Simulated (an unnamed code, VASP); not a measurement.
**NbC7: VASP beside the unnamed code**

```
CELL_PARAMETERS angstrom
4.30000 0.00000 0.00000
-2.15000 3.72391 0.00000
0.00000 0.00000 12.60000
ATOMIC_POSITIONS crystal
Nb 0.33333 0.66667 0.09500
Nb 0.66667 0.33333 0.90500
C 0.33333 0.66667 0.90500
C 0.66667 0.33333 0.09500
C 0.33332 0.33333 0.36500
C 0.00001 0.33333 0.36500
C 0.66667 0.99999 0.36500
C 0.33332 0.99999 0.36500
C 0.66667 0.66668 0.36500
C 0.00001 0.66668 0.36500
C 0.99999 0.33332 0.63500
C 0.66668 0.00001 0.63500
C 0.33333 0.33332 0.63500
C 0.33333 0.00001 0.63500
C 0.66668 0.66667 0.63500
C 0.99999 0.66667 0.63500
```

Alike in both runs: task relaxation of cell and atoms; functional PBE; k mesh 4 × 4 × 2; occupations gaussian, width 0.2 eV; no spin polarisation.

|  | VASP | unnamed code |
| --- | --- | --- |
| version | VASP 6.6.1 | unnamed code |
| potentials or method | VASP PAW PBE potentials, release 64 (Nb_sv, C) | scalar-relativistic, plane waves, PAW |
| plane-wave cutoff (eV) | 600 | 420 |
| valence electrons in the cell | 82 | 82 |

The unnamed code gave:

- gap on the k mesh at the Fermi level, each at its own relaxed structure (eV): none
- relaxed volume (Å³/atom): 11.80
- relaxed length of the cell vector where the two differ most in proportion (Å): 12.265

What did VASP give for the same quantities?

gap on the k mesh at the Fermi level, each at its own relaxed structure (eV): none; relaxed volume (Å³/atom): 12.17; relaxed length of the cell vector where the two differ most in proportion (Å): 12.692.

A gap of «none» marks a metal or a gap that the smearing closes.

The k mesh is coarse, so the values compare programs but aren't converged.

Time and hardware:

- unnamed code: 62 s of wall time on 1 thread of an Arm Neoverse V2, started by `dft run input.yaml --threads 1 --pin off --max-ram 2560MiB --backend cpu --events-out ev --progress --plain --runs-dir out`.

Each time is that of a single run on a shared host, so it is rough. The unnamed code's time covers its whole relaxation, of 10 steps. The unnamed code was a development build. These times show the scale of the cost.
